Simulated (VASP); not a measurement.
Wanted: the native input for a VASP 6.6.1 run.

- Task: relaxation of cell and atoms
- Functional: PBE
- Potentials or basis: VASP PAW PBE potentials, release 64 (Si, Pt, Pb_d)
- Cutoff: 500 eV
- k mesh: 8 × 8 × 8
- Occupations: gaussian, width 0.1 eV
- Spin: no spin polarisation
- Dipole correction: no
- Further INCAR settings: ALGO = Normal; EDIFF = 1e-07; IBRION = 2; EDIFFG = -0.01; NSW = 100; ISIF = 3

The structure of SiPtPb3 lies in POSCAR:

```
SiPtPb3
1.0
    5.3972142369      0.0000000000      0.0000000000
    0.0000000000      5.3972142369      0.0000000000
    0.0000000000      0.0000000000      5.3972142369
Si Pt Pb
1 1 3
Direct
    0.0000000000      0.0000000000      0.0000000000
    0.5000000000      0.5000000000      0.5000000000
    0.0000000000      0.5000000000      0.5000000000
    0.5000000000      0.0000000000      0.5000000000
    0.5000000000      0.5000000000      0.0000000000
```

One way to write it, as run:

INCAR

```
SYSTEM = SiPtPb3
PREC = Accurate
ENCUT = 500
EDIFF = 1E-7
ISMEAR = 0
SIGMA = 0.1
LREAL = .FALSE.
LASPH = .TRUE.
NELM = 120
ALGO = Normal
ISIF = 3
LWAVE = .FALSE.
LCHARG = .FALSE.
GGA = PE
IBRION = 2
NSW = 100
EDIFFG = -0.01
GGA_COMPAT = .FALSE.
NELMIN = 4
```

KPOINTS

```
Automatic mesh
0
G
  8 8 8
  0 0 0
```

Potentials or basis: VASP PAW PBE potentials, release 64 (Si, Pt, Pb_d).

The run is started by

```sh
$ cat potpaw_PBE.64/Si/POTCAR potpaw_PBE.64/Pt/POTCAR potpaw_PBE.64/Pb_d/POTCAR > POTCAR
$ mpirun -np 1 vasp_std > vasp.out
```

Results of the run:

The relaxed volume is 31.29 Å³/atom. The relaxed cell is a = 5.389 Å, b = 5.389 Å, c = 5.389 Å, α = 90.00°, β = 90.00°, γ = 90.00°. The space group after relaxing (to 0.1 Å) is Pm-3m (No. 221), the energy gained by relaxing is 0.1 meV/atom and the ionic steps are 3. The pressure after relaxing is 0.0 GPa and the band gap on the k mesh is zero (bands 28 and 29 overlap by 1.11 eV).

Caveat: spin-orbit coupling is left out, which moves the levels of the heavy elements.

Run time: 2.6 min on 1 thread of Intel(R) Xeon(R) 6975P-C (Granite Rapids) (shared host), peak memory 0.36 GiB.
